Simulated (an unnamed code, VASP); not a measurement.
Two plane-wave programs on MgO

INCAR

```
PREC = Accurate
ENCUT = 520
EDIFF = 1E-6
ISMEAR = 0
SIGMA = 0.05
LREAL = False
LASPH = True
NELM = 80
ALGO = Normal
ISIF = 2
LWAVE = False
LCHARG = False
GGA = PE
NBANDS = 26
```

Contents of KPOINTS:

```
regular mesh
0
Gamma
  8 8 8
```

The input POSCAR:

```
MgO
1.0
    3.5213164963      0.0000000000      0.0000000000
    1.7606582482     -3.0495495405     -4.2393824239
    1.7606582481      3.0495495406     -4.2393824239
Mg O
4 4
Direct
    0.8692870638      0.4640462699      0.7973796025
    0.3807129362      0.9526203967      0.2859537309
    0.1249999998      0.5520780406      0.1979219598
    0.6250000002      0.0312552928      0.7187447068
    0.6250000000      0.7030877900      0.0469122100
    0.1250000000      0.2135788766      0.5364211234
    0.3756183404      0.2910483261      0.9577149931
    0.8743816596      0.7922850073      0.4589516735
```

Input for the unnamed code:

```yaml
crystal:
  lattice:
    - [3.5213164963, 0.0, 0.0]
    - [1.7606582482, -3.0495495405, -4.2393824239]
    - [1.7606582481, 3.0495495406, -4.2393824239]
  atoms:
    - { symbol: Mg, position: [0.8692870638, 0.4640462699, 0.7973796025] }
    - { symbol: Mg, position: [0.3807129362, 0.9526203967, 0.2859537309] }
    - { symbol: Mg, position: [0.1249999998, 0.5520780406, 0.1979219598] }
    - { symbol: Mg, position: [0.6250000002, 0.0312552928, 0.7187447068] }
    - { symbol: O, position: [0.625, 0.70308779, 0.04691221] }
    - { symbol: O, position: [0.125, 0.2135788766, 0.5364211234] }
    - { symbol: O, position: [0.3756183404, 0.2910483261, 0.9577149931] }
    - { symbol: O, position: [0.8743816596, 0.7922850073, 0.4589516735] }
basis:
  ecutwfc: 520.0
kpoints:
  mp_grid: { grid: [8, 8, 8] }
hamiltonian:
  xc: pbe
  pseudopotentials: { kind: paw, paw: { folder: soft_1 } }
scf:
  occupations: { method: gaussian, width: 0.05 }
output:
  forces: true
  stress: true
  eigenvalues: true
```

Change from the starting cell: mode 12 frozen in at +0.000 Å and mode 21 at -0.064 Å (largest displacements).

Alike in both runs: task single point; functional PBE; k mesh 8 × 8 × 8; occupations gaussian, width 0.05 eV; no spin polarisation.

|  | VASP | unnamed code |
| --- | --- | --- |
| version | VASP 6.6.1 | unnamed code |
| potentials or method | VASP PAW PBE potentials, release 64 (Mg, O) | scalar-relativistic, plane waves, PAW |
| plane-wave cutoff (eV) | 520 | 520 |
| valence electrons in the cell | 32 | 64 |

```tsv
	VASP	unnamed code	unnamed code less VASP
gap on the k mesh at the Fermi level (eV)	3.06	3.08	+0.026
least direct gap on the mesh (eV)	3.06	3.08	+0.026
pressure (GPa)	-0.3	0.3	+0.57
traceless stress, the component that is largest in VASP (GPa)	0.34	0.28	-0.060
rms of the force components (eV/Å)	0.511	0.505	-0.0057
```

Atom by atom the forces differ by 0.006 eV/Å (rms over components). VASP's potentials hold 32 valence electrons a cell and the unnamed code's 64, so a difference there can come from the potentials and not from the codes.

Cost of the runs:

|  | unnamed code | VASP |
| --- | --- | --- |
| wall time | 44 s | not given |
| run on | 2 threads | 1 core |
| processor | Arm Neoverse N1 | Intel Xeon 6975P-C (Granite Rapids) |
| launch command | `dft run input.yaml --threads 2 --pin off --max-ram 4096MiB --backend cpu --events-out ev --progress --plain --runs-dir out` | `mpirun -np 1 vasp_std > vasp.out` |

Each run was timed once on a host shared with other jobs, which can slow it. A time includes anything else that the run computed. The unnamed code was a development build.
